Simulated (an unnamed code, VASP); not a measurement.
# Two plane-wave programs on Ti4H

Contents of INCAR:

```
PREC = Accurate ; ENCUT = 600
EDIFF = 1E-7 ; ISMEAR = 0
SIGMA = 0.1 ; LREAL = F
LASPH = T ; NELM = 100
ALGO = Normal ; ISIF = 3
LWAVE = F ; LCHARG = F
GGA = PE ; IBRION = 2
NSW = 90 ; EDIFFG = -0.04
```

File KPOINTS:

```
Automatic mesh
0
Gamma
  6 6 4
```

The input POSCAR:

```
Ti4H
1.0
    4.1529838000      0.0000000000      0.0000000000
   -2.0764919000      3.5965894700      0.0000000000
    0.0000000000      0.0000000000      4.1513010400
Ti H
4 1
Direct
    0.5000000000      0.0000000000      0.0000000000
    0.0000000000      0.5000000000      0.0000000000
    0.5000000000      0.5000000000      0.0000000000
    0.0000000000      0.0000000000      0.5000000000
    0.0000000000      0.0000000000      0.0000000000
```

Input for the unnamed code:

```yaml
crystal:
  lattice:
    - [4.1529838, 0.0, 0.0]
    - [-2.0764919, 3.59658947, 0.0]
    - [0.0, 0.0, 4.15130104]
  atoms:
    - { symbol: Ti, position: [0.5, 0.0, 0.0] }
    - { symbol: Ti, position: [0.0, 0.5, 0.0] }
    - { symbol: Ti, position: [0.5, 0.5, 0.0] }
    - { symbol: Ti, position: [0.0, 0.0, 0.5] }
    - { symbol: H, position: [0.0, 0.0, 0.0] }
basis:
  ecutwfc: 420
kpoints:
  mp_grid: { grid: [6, 6, 4] }
hamiltonian:
  xc: pbe
scf:
  occupations: { method: gaussian, width: 0.1 }
  lower_state_search: "off"
output:
  forces: true
  stress: true
  eigenvalues: true
relax:
  adjacent_minimum: "off"
  f_tol: 0.04
  max_steps: 70
  cell: { stress_tol: 0.4 }
```

Alike in both runs: task relaxation of cell and atoms; functional PBE; k mesh 6 × 6 × 4; occupations gaussian, width 0.1 eV; no spin polarisation.

|  | VASP | unnamed code |
| --- | --- | --- |
| version | VASP 6.6.1 | unnamed code |
| potentials or method | VASP PAW PBE potentials, release 64 (Ti_sv, H), cutoff 600 eV | scalar-relativistic, plane waves, PAW |
| valence electrons in the cell | 49 | 49 |

|  | VASP | unnamed code | unnamed code less VASP |
| --- | --- | --- | --- |
| gap on the k mesh at the Fermi level, each at its own relaxed structure (eV) | none | none | - |
| relaxed volume (Å³/atom) | 15.33 | 15.43 | +0.098 |
| relaxed length of the cell vector where the two differ most in proportion (Å) | 5.334 | 5.357 | +0.0224 |

A gap of «none» marks a metal or a gap that the smearing closes.

The k mesh is coarse, so the values compare programs but aren't converged. Noted on VASP's run: the volume moved by over 15 %.

Time and hardware:

|  | unnamed code | VASP |
| --- | --- | --- |
| wall time | 56 s | not given |
| run on | 1 thread | 1 core |
| processor | Intel Xeon at 2.7 GHz | Intel Xeon 6975P-C (Granite Rapids) |
| launch command | `dft run input.yaml --threads 1 --pin off --max-ram 2560MiB --backend cpu --events-out ev --progress --plain --runs-dir out` | `mpirun -np 1 vasp_std > vasp.out` |

Each time is that of a single run on a host shared with other jobs, which can slow it. The unnamed code's time covers its whole relaxation, of 15 steps. The unnamed code was a development build. These times show the scale of the cost.
